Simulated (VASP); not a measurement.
# CoSi2 (R-3m) in VASP: notebook

The runs below take CoSi2 through single point, with PBEsol.

Everything below comes from runs of VASP 6.6.1. Logs are shortened: lines on timing, memory, paths and dates and some standing lists are left out, and cuts for length are marked.

### 1 The cell of the first run

The structure is trigonal, space group R-3m (No. 166). Conventional cell: a = 3.757 Å, b = 3.757 Å, c = 9.202 Å, α = 90.00°, β = 90.00°, γ = 120.00°. Co (site symmetry -3m) has 8 Si at 2.15 to 2.35 Å within 2.8 Å. Within 2.9 Å of Si (site symmetry 3m) lie 4 Co at 2.15 to 2.35 Å and 6 Si at 2.50 to 2.84 Å.

### 2 Single point, PBEsol (atoms displaced along a vibrational mode)

The input, INCAR:

```
ALGO = Normal
EDIFF = 1E-7
ENCUT = 520
GGA = PS
ISIF = 2
ISMEAR = 0
LASPH = True
LCHARG = True
LELF = True
LREAL = False
LVHAR = True
LWAVE = False
NBANDS = 16
NELM = 60
PREC = Accurate
SIGMA = 0.15
```

The input, KPOINTS:

```
k-points
0
Gamma
  16 16 16
```

The input, POSCAR:

```
CoSi2
1.0
    0.0000000000      2.6562539604      2.6562539604
    2.6562539604      0.0000000000      2.6562539604
    2.6562539604      2.6562539604      0.0000000000
Co Si
1 2
Direct
    0.0000000000      0.0000000000      0.0000000000
    0.2336983696      0.2336983696      0.2336983696
    0.7663016304      0.7663016304      0.7663016304
```

Potentials or basis: VASP PAW PBE potentials, release 64 (Co, Si).

On the command line:

```console
cat potpaw_PBE.64/Co/POTCAR potpaw_PBE.64/Si/POTCAR > POTCAR
mpirun -np 1 vasp_std > vasp.out
```

OUTCAR:

```text
EDIFF = 1E-7
   ENCUT = 520
   GGA = PS
   ISIF = 2
   ISMEAR = 0
   LASPH = True
   LREAL = False
   NELM = 60
   PREC = Accurate

 ion  position               nearest neighbor table
   1  0.000  0.000  0.000-   2 2.15   3 2.15   3 2.35   3 2.35   3 2.35   2 2.35   2 2.35   2 2.35

   2  0.234  0.234  0.234-   1 2.15   1 2.35   1 2.35   1 2.35   3 2.50   3 2.50   3 2.50   3 2.84
                             3 2.84   3 2.84
   3  0.766  0.766  0.766-   1 2.15   1 2.35   1 2.35   1 2.35   2 2.50   2 2.50   2 2.50   2 2.84
                             2 2.84   2 2.84

  LATTYP: Found a face centered cubic cell.
 ALAT       =     5.3125079208

  Lattice vectors:

 A1 = (   0.0000000000,   2.6562539604,   2.6562539604)
 A2 = (   2.6562539604,   0.0000000000,   2.6562539604)
 A3 = (   2.6562539604,   2.6562539604,   0.0000000000)

Analysis of symmetry for initial positions (statically):
=====================================================================
 Subroutine PRICEL returns:
 Original cell was already a primitive cell.

 Routine SETGRP: Setting up the symmetry group for a
 face centered cubic supercell.

 Subroutine GETGRP returns: Found 12 space group operations
 (whereof 12 operations were pure point group operations)
 out of a pool of 48 trial point group operations.

The static configuration has the point symmetry D_3d.

Analysis of symmetry for dynamics (positions and initial velocities):
=====================================================================
 Subroutine PRICEL returns:
 Original cell was already a primitive cell.

 Routine SETGRP: Setting up the symmetry group for a
 face centered cubic supercell.

 Subroutine GETGRP returns: Found 12 space group operations
 (whereof 12 operations were pure point group operations)
 out of a pool of 48 trial point group operations.

The dynamic configuration has the point symmetry D_3d.

 Subroutine INISYM returns: Found 12 space group operations
 (whereof 12 operations are pure point group operations),
 and found     1 'primitive' translations

----------------------------------------------------------------------------------------

                                     Primitive cell

  volume of cell :      37.4834

[... 82 lines left out ...]
   ISTART =      0    job   : 0-new  1-cont  2-samecut
   ICHARG =      2    charge: 1-file 2-atom 10-const
   ISPIN  =      1    spin polarized calculation?
   LNONCOLLINEAR =      F non collinear calculations
   LSORBIT =      F    spin-orbit coupling
   LASPH  =      T    aspherical Exc in radial PAW
   ENCUT  =  520.0 eV  38.22 Ry    6.18 a.u.   6.98  6.98  6.98*2*pi/ulx,y,z
   NELM   =     60;   NELMIN=  2; NELMDL= -5     # of ELM steps
   EDIFF  = 0.1E-06   stopping-criterion for ELM
   LREAL  =      F    real-space projection
   EDIFFG = 0.1E-05   stopping-criterion for IOM
   NSW    =      0    number of steps for IOM
   IBRION =     -1    ionic relax: 0-MD 1-quasi-New 2-CG
   NFREE  =      0    steps in history (QN), initial steepest desc. (CG)
   ISIF   =      2    stress and relaxation
   ISYM   =      2    0-nonsym 1-usesym 2-fastsym
   POTIM  = 0.5000    time-step for ionic-motion
   TEBEG  =    0.0;   TEEND  =   0.0 temperature during run
   PSTRESS=    0.0 pullay stress
   NELECT =      17.0000    total number of electrons
   NUPDOWN=      -1.0000    fix difference up-down
   EMIN   =  10.00;   EMAX   =-10.00  energy-range for DOS
   EFERMI =   0.00;   METHOD = LEGACY
   ISMEAR =     0;   SIGMA  =   0.15  broadening in eV -4-tet -1-fermi 0-gaus
   EFERMI_NEDOS =   21; number of points for ismear=-14 and -15
   IALGO  =     38    algorithm
   IMIX   =      4    mixing-type and parameters
     AMIX     =   0.40;   BMIX     =  1.00
     AMIX_MAG =   1.60;   BMIX_MAG =  1.00
  volume/ion in A,a.u.               =      12.49        84.32
  Fermi-wavevector in a.u.,A,eV,Ry     =   1.257800  2.376897 21.525240  1.582061
  Thomas-Fermi vector in A             =   2.391441
   LORBIT       =      0    0 simple, 1 ext, 2 COOP (PROOUT), +10 PAW based schemes
   GGA     = PS    functional components
   LHFCALC =     F    Hartree Fock is set to
   AEXX    =    0.0000 exact exchange contribution
   IVDW    =     0    specifies the selected vdW correction
   LEPSILON=     F    determine dielectric tensor
   LRPA    =     F    only Hartree local field effects (RPA)
 non-spin polarized calculation
 Gauss-broadening in eV      SIGMA  =   0.15
  energy-cutoff  :      520.00
  volume of cell :       37.48
 maximum number of plane-waves:      1036
   NGX = 13   NGY = 13   NGZ = 13

 number of electron      17.0000005 magnetization

 Free energy of the ion-electron system (eV)
  ---------------------------------------------------
  ext. energy  EPLUGINS =         0.00000000
  ---------------------------------------------------
  free energy    TOTEN  =       -20.68796969 eV

  energy without entropy =      -20.67670824  energy(sigma->0) =      -20.68233896

 E-fermi :  10.3808     XC(G=0): -11.9536

 val. band max:       10.3723978177   @ k =   0.3125   0.0625   0.0000
 cond. band min:      10.3833900490   @ k =   0.1875   0.1250  -0.4375
 fundamental gap:      0.0109922313
 Fermi energy:        10.3807820953

 k-point     1 :       0.0000    0.0000    0.0000
  band No.  band energies     occupation
      1      -3.0525      2.00000
      2       6.0084      2.00000
      3       6.1128      2.00000
      4       6.1128      2.00000
      5       8.3782      2.00000
      6       8.3782      2.00000
[... 433 lines left out ...]
      3       6.2930      2.00000
      4       6.3334      2.00000
      5       8.0342      2.00000
      6       8.3027      2.00000
[... 8 lines left out ...]
     15      16.7965      0.00000
     16      17.4677      0.00000

 [... further k-points ...]
[... 5 lines left out ...]
  --------------------------------------------------------------------------------------
  -------------------------------------------------------------------------------------
  Total        1.0015073      1.0015073      1.0015073      1.9682462      1.9682462      1.9682462
  in kB       42.8080981     42.8080981     42.8080981     84.1300663     84.1300663     84.1300663
  external PRESSURE =      42.8080981 kB  Pullay stress =       0.0000000 kB

 VOLUME and BASIS-vectors are now :
 -----------------------------------------------------------------------------
  energy-cutoff  :      520.00
  volume of cell :       37.48
      direct lattice vectors                 reciprocal lattice vectors
     0.000000000  2.656253960  2.656253960    -0.188235013  0.188235013  0.188235013
     2.656253960  0.000000000  2.656253960     0.188235013 -0.188235013  0.188235013
     2.656253960  2.656253960  0.000000000     0.188235013  0.188235013 -0.188235013

 POSITION                                       TOTAL-FORCE (eV/Angst)
 -----------------------------------------------------------------------------------
      0.00000      0.00000      0.00000        -0.000000      0.000000     -0.000000
      1.24152      1.24152      1.24152         1.227254      1.227254      1.227254
      4.07098      4.07098      4.07098        -1.227254     -1.227254     -1.227254
 -----------------------------------------------------------------------------------
    total drift:                               -0.000000     -0.000000     -0.000000

  FREE ENERGIE OF THE ION-ELECTRON SYSTEM (eV)
  ---------------------------------------------------
  free  energy   TOTEN  =       -20.6879696855 eV

  energy  without entropy=      -20.6767082397  energy(sigma->0) =      -20.68233896
```

OSZICAR:

```text
N       E                     dE             d eps       ncg     rms          rms(c)
DAV:   1     0.604735955420E+02    0.60474E+02   -0.68171E+03 13408   0.102E+03
DAV:   2    -0.190996410398E+02   -0.79573E+02   -0.70992E+02 14928   0.205E+02
DAV:   3    -0.222719602623E+02   -0.31723E+01   -0.31164E+01 17440   0.453E+01
DAV:   4    -0.223266620345E+02   -0.54702E-01   -0.54675E-01 16120   0.571E+00
DAV:   5    -0.223283240685E+02   -0.16620E-02   -0.16620E-02 17656   0.102E+00    0.156E+01
DAV:   6    -0.258329011036E+02   -0.35046E+01   -0.25000E+01 14048   0.106E+02    0.175E+01
DAV:   7    -0.207436637469E+02    0.50892E+01   -0.11316E+01 16800   0.833E+01    0.360E+00
DAV:   8    -0.207254334156E+02    0.18230E-01   -0.78717E-01 16400   0.582E+00    0.196E+00
DAV:   9    -0.206884809378E+02    0.36952E-01   -0.90813E-02 16520   0.570E+00    0.484E-01
DAV:  10    -0.206879976524E+02    0.48329E-03   -0.57830E-03 19864   0.103E+00    0.106E-01
DAV:  11    -0.206879630425E+02    0.34610E-04   -0.46208E-04 19632   0.354E-01    0.444E-02
DAV:  12    -0.206879699158E+02   -0.68733E-05   -0.25113E-05 16416   0.484E-02    0.887E-03
DAV:  13    -0.206879696528E+02    0.26300E-06   -0.36271E-06 19976   0.310E-02    0.450E-03
DAV:  14    -0.206879696855E+02   -0.32646E-07   -0.48783E-07 15640   0.526E-03
   1 F= -.20687970E+02 E0= -.20682339E+02  d E =-.112614E-01
```

Wall time 6 min (1 thread of Intel Xeon 8259CL, shared host); peak memory 0.36 GiB.

What came out:

```
Free energy            : -20.6880 eV
Pressure               : 4.3 GPa
Largest force          : 2.126 eV/Å
Band gap on the k mesh : zero (an odd number of electrons rules out a gap without spin polarisation)
```

Forces in eV/Å, atoms in the order of the input:
```
Co   0.000  0.000  0.000
Si   1.227  1.227  1.227
Si  -1.227 -1.227 -1.227
```

Levels at points of the mesh, in eV from the Fermi level:
```csv
k point,band 7,band 8,band 9,band 10,band 11,band 12
"(0.00, 0.00, 0.00)",0.93,2.45,3.31,3.31,3.46,3.46
"(0.50, 0.00, 0.00)",-1.57,-1.03,0.46,2.39,2.90,3.94
"(0.50, 0.50, 0.50)",-1.94,-1.14,-1.14,3.20,3.61,3.61
"(0.50, 0.50, 0.00)",-2.02,-1.77,-1.42,1.58,2.77,8.65
```

Caveat: the cell differs from its parent crystal (atoms displaced along a vibrational mode); the cell stands under pressure; the PAW data sets were made with another functional, which shifts forces and pressure a little; the run has no spin polarisation.

### 3 Single point, PBEsol (atoms displaced along a vibrational mode)

The input, INCAR:

```
ALGO = Normal
EDIFF = 1E-7
ENCUT = 520
GGA = PS
ISIF = 2
ISMEAR = 0
LASPH = True
LCHARG = False
LREAL = False
LWAVE = False
NBANDS = 16
NELM = 80
PREC = Accurate
SIGMA = 0.15
```

KPOINTS is that of step 2.

The input, POSCAR:

```
CoSi2
1.0
    0.0000000000      2.6562539604      2.6562539604
    2.6562539604      0.0000000000      2.6562539604
    2.6562539604      2.6562539604      0.0000000000
Co Si
1 2
Direct
    0.0000000000      0.0000000000      0.0000000000
    0.2581508152      0.2581508152      0.2581508152
    0.7418491848      0.7418491848      0.7418491848
```

Potentials or basis: VASP PAW PBE potentials, release 64 (Co, Si).

On the command line:

```console
cat potpaw_PBE.64/Co/POTCAR potpaw_PBE.64/Si/POTCAR > POTCAR
mpirun -np 1 vasp_std > vasp.out
```

Run time: 6.3 min. Hardware: 1 thread of Intel Xeon 8259CL, shared host; peak memory 0.36 GiB.

It converged, with:

```yaml
Free_energy: -20.9226 eV
Pressure: 1.0 GPa
Largest_force: 0.845 eV/Å
Band_gap_on_the_k_mesh: zero (an odd number of electrons rules out a gap without spin polarisation)
```

Forces on the atoms (eV/Å):
```
Co   0.000  0.000  0.000
Si  -0.488 -0.488 -0.488
Si   0.488  0.488  0.488
```

Stress tensor (GPa, compression positive):
```
 1.00 -3.25 -3.25
-3.25  1.00 -3.25
-3.25 -3.25  1.00
```

Levels at points of the mesh, in eV from the Fermi level:
```
           k point  band 5  band 6  band 7  band 8  band 9  band 10  band 11  band 12  band 13  band 14
(0.00, 0.00, 0.00)   -1.98   -1.98    1.02    3.20    3.20     3.49     3.51     3.51     3.58     5.63
(0.50, 0.00, 0.00)   -2.39   -1.80   -1.65   -0.98   -0.13     2.78     3.28     3.80     4.56    10.38
(0.50, 0.50, 0.50)   -1.91   -1.64   -1.64   -0.23   -0.23     2.45     3.37     3.37     4.52    10.12
(0.50, 0.50, 0.00)   -3.68   -2.20   -2.13   -1.80   -1.39     1.67     2.86     8.63     9.85     9.92
```

Caveat: the cell differs from its parent crystal (atoms displaced along a vibrational mode); the PAW data sets were made with another functional, which shifts forces and pressure a little; the run has no spin polarisation.

### 4 Single point, PBEsol (atoms displaced along a vibrational mode)

The input, INCAR:

```
SYSTEM = CoSi2
  PREC = Accurate
  ENCUT = 520
  EDIFF = 1E-6
  ISMEAR = 0
  SIGMA = 0.15
  LREAL = .False.
  LASPH = .True.
  NELM = 80
  ALGO = Normal
  ISIF = 2
  LWAVE = .False.
  LCHARG = .False.
  GGA = PS
  NBANDS = 16
```

The input, KPOINTS:

```
regular mesh
0
Gamma
  16 16 16
  0 0 0
```

The input, POSCAR:

```
CoSi2
1.0
    0.0000000000      2.6562539604      2.6562539604
    2.6562539604      0.0000000000      2.6562539604
    2.6562539604      2.6562539604      0.0000000000
Co Si
1 2
Direct
    0.0000000000      0.0000000000      0.0000000000
    0.2663016304      0.2663016304      0.2663016304
    0.7336983696      0.7336983696      0.7336983696
```

On the command line:

```console
cat potpaw_PBE.64/Co/POTCAR potpaw_PBE.64/Si/POTCAR > POTCAR
mpirun -np 1 vasp_std > vasp.out
```

It took 5.5 min on 1 thread of Intel Xeon 8259CL, shared host; peak memory 0.36 GiB.

The run converged. Its results:

| Quantity | Value |
| --- | --- |
| Free energy | -20.7412 eV |
| Pressure | 3.5 GPa |
| Largest force | 1.544 eV/Å |
| Band gap on the k mesh | zero (an odd number of electrons rules out a gap without spin polarisation) |

Forces in eV/Å, atoms in the order of the input:
```
Co   0.000  0.000  0.000
Si  -0.892 -0.892 -0.892
Si   0.892  0.892  0.892
```

Stress tensor (GPa, compression positive):
```
 3.53 -6.17 -6.17
-6.17  3.53 -6.17
-6.17 -6.17  3.53
```

Levels at points of the mesh, in eV from the Fermi level:
| k point | band 6 | band 7 | band 8 | band 9 | band 10 | band 11 | band 12 | band 13 |
| --- | --- | --- | --- | --- | --- | --- | --- | --- |
| (0.00, 0.00, 0.00) | -2.01 | 0.93 | 2.87 | 2.87 | 3.28 | 3.39 | 3.39 | 3.45 |
| (0.50, 0.00, 0.00) | -1.95 | -1.65 | -1.52 | 0.21 | 2.71 | 3.04 | 4.07 | 4.46 |
| (0.50, 0.50, 0.50) | -1.63 | -1.63 | -0.09 | -0.09 | 2.11 | 3.17 | 3.17 | 4.45 |
| (0.50, 0.50, 0.00) | -2.44 | -2.27 | -1.65 | -1.44 | 1.59 | 2.73 | 8.62 | 9.96 |

Caveat: the cell differs from its parent crystal (atoms displaced along a vibrational mode); the cell stands under pressure; the PAW data sets were made with another functional, which shifts forces and pressure a little; the run has no spin polarisation.

### 5 Overview

```csv
cell,gap on the mesh (eV),pressure (GPa),largest force (eV/Å)
"as given, atomic positions A",none,4.3,2.13
"as given, atomic positions B",none,1.0,0.84
"as given, atomic positions C",none,3.5,1.54
```

Alike in all rows: task single point; level PBEsol; potentials or basis VASP PAW PBE potentials, release 64 (Co, Si); no spin polarisation; k mesh 16 × 16 × 16; cutoff (eV) 520; smearing gaussian 0.15 eV.

Caveats: the PAW data sets were made with another functional, which shifts forces and pressure a little; the run has no spin polarisation; the cell stands under pressure (at least some runs).

Absolute energies hang on the potentials; compare differences alone.
